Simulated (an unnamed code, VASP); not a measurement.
## Two plane-wave programs on B

```xyz
8
Lattice="3.6620 0.0000 0.0000 0.0000 3.6620 0.0000 0.0000 0.0000 3.6620" Properties=species:S:1:pos:R:3 pbc="T T T"
B     1.8310    1.8310    1.8310
B     0.0000    0.0000    0.0000
B     0.9155    0.0000    1.8310
B     1.8310    0.9155    0.0000
B     1.8310    2.7465    0.0000
B     2.7465    0.0000    1.8310
B     0.0000    1.8310    2.7465
B     0.0000    1.8310    0.9155
```

Alike in both runs: functional PBE; k mesh 10 × 10 × 10; occupations gaussian, width 0.1 eV; no spin polarisation.

The unnamed code relaxed the structure, and its values are those at the end. VASP's run is a single point on that final structure, the one shown.

|  | VASP | unnamed code |
| --- | --- | --- |
| version | VASP 6.6.1 | unnamed code |
| potentials or method | VASP PAW PBE potentials, release 64 (B) | scalar-relativistic, plane waves, PAW |
| plane-wave cutoff (eV) | 520 | 420 |
| valence electrons in the cell | 24 | 24 |

```tsv
	VASP	unnamed code	unnamed code less VASP
gap on the k mesh at the Fermi level (eV)	none	none	-
pressure (GPa)	-0.1	0.0	+0.06
```

A gap of «none» marks a metal or a gap that the smearing closes.
